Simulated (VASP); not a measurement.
## LaSn7O15 (a cell with a defect): single point with LDA

LaSn7O15 (a cell with a defect):

```
Sn O La
1.0
     4.82746    4.82746    0.00000
    -4.82746    4.82746    0.00000
     0.00000    0.00000    6.47591
Sn O La
7 15 1
Cartesian
  -2.2683 2.5152 1.6348
  2.3534 2.3937 1.5852
  -0.0325 -0.0209 0.0272
  0.0355 4.7940 -0.0295
  -2.4258 2.3718 4.7878
  2.3754 2.4167 4.9006
  0.0338 -0.0363 3.2759
  -3.8577 3.9110 1.6431
  0.9876 3.8758 1.5429
  -0.9859 0.8428 1.6917
  -1.1737 5.6771 1.3758
  1.3032 1.5556 -0.0060
  1.4564 6.3481 0.1360
  -1.3854 3.2426 -0.0645
  3.3674 3.3269 0.0284
  -3.8731 3.9272 4.9085
  1.0969 3.9853 4.8946
  -0.9687 0.8281 4.8497
  -1.0602 5.7739 5.0313
  1.4584 1.4951 3.2554
  -1.3985 3.4024 3.2577
  3.4939 3.1429 3.2283
  0.1062 5.2512 3.1723
```

```json
{
 "Program": "VASP 6.6.1",
 "Task": "single point",
 "Functional": "LDA",
 "Potentials or basis": "VASP PAW LDA potentials, release 64 (Sn_d, O, La)",
 "Cutoff": "520 eV",
 "k mesh": "1 × 1 × 1, shifted",
 "Occupations": "fermi-dirac, width 0.01 eV",
 "Spin": "no spin polarisation",
 "Dipole correction": "no",
 "Charge": "-1",
 "Further INCAR settings": "ALGO = Normal; EDIFF = 1e-06; NBANDS = 116; NELECT = 200.0"
}
```

| Property | Result |
| --- | --- |
| Largest force | 0.484 eV/Å |

Forces in eV/Å, atoms in the order of the input:
```
Sn   0.045  0.101 -0.203
Sn   0.000 -0.040 -0.083
Sn  -0.011  0.009  0.008
Sn  -0.055  0.014 -0.077
Sn   0.166  0.089  0.224
Sn  -0.001 -0.012  0.072
Sn  -0.001  0.026 -0.037
O   -0.110  0.079  0.020
O    0.017  0.036 -0.064
O    0.159 -0.031 -0.007
O    0.104  0.039  0.085
O    0.134  0.011 -0.005
O    0.114  0.040 -0.075
O   -0.128 -0.035  0.043
O   -0.096 -0.023 -0.010
O   -0.047  0.007 -0.074
O   -0.081  0.003  0.041
O    0.066 -0.048  0.004
O    0.086  0.028  0.035
O    0.094  0.041 -0.023
O   -0.051 -0.075 -0.178
O   -0.099 -0.040 -0.002
La  -0.304 -0.220  0.306
```

Levels at points of the mesh, in eV from the Fermi level:
```csv
k point,band 98,band 99,band 100,band 101,band 102,band 103
"(0.25, 0.25, 0.25)",-1.96,-1.85,-0.33,1.30,1.74,2.81
```

Wall time 8 min on 1 thread of Intel(R) Xeon(R) Processor (Emerald Rapids), on a shared host, peak memory 0.34 GiB.

Caveat: the cell carries a net charge on a neutralising background, which shifts energy and pressure; the cell is charged against a uniform background, so pressure and absolute levels hang on convention; spin-orbit coupling is left out, which moves the levels of the heavy elements.
